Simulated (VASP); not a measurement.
**W: single point with PBE**

Crystal: W.

```
W
1.0
    -1.59204    1.59204    1.59204
     1.59204   -1.59204    1.59204
     1.59204    1.59204   -1.59204
W
1
Cartesian
  0.0000 0.0000 0.0000
```

* Program: VASP 6.6.1
* Task: single point
* Functional: PBE
* Potentials or basis: VASP PAW PBE potentials, release 64 (W_sv)
* Cutoff: 500 eV
* k mesh: 18 × 18 × 18
* Occupations: fermi-dirac, width 0.15 eV
* Spin: no spin polarisation
* Dipole correction: no
* Further INCAR settings: ALGO = Normal; EDIFF = 1e-06; NBANDS = 13

| Property | Result |
| --- | --- |
| Pressure | 0.5 GPa |
| Band gap on the k mesh | zero (bands 7 and 8 overlap by 6.24 eV) |

Levels at points of the mesh, in eV from the Fermi level:
```tsv
k point	band 4	band 5	band 6	band 7	band 8	band 9	band 10	band 11
(0.00, 0.00, 0.00)	-37.78	-9.52	-1.18	-1.18	-1.18	2.23	2.23	14.49
(0.50, 0.00, 0.00)	-37.78	-6.14	-3.47	0.63	2.12	3.07	6.01	10.81
(0.50, 0.50, 0.50)	-38.63	-5.68	-5.68	5.05	5.05	5.05	8.12	8.12
```

Run time: 22 s on 1 thread of Intel Xeon 8481C, on a shared host, peak memory 0.15 GiB.

Caveat: spin-orbit coupling is left out, which moves the levels of the heavy elements.
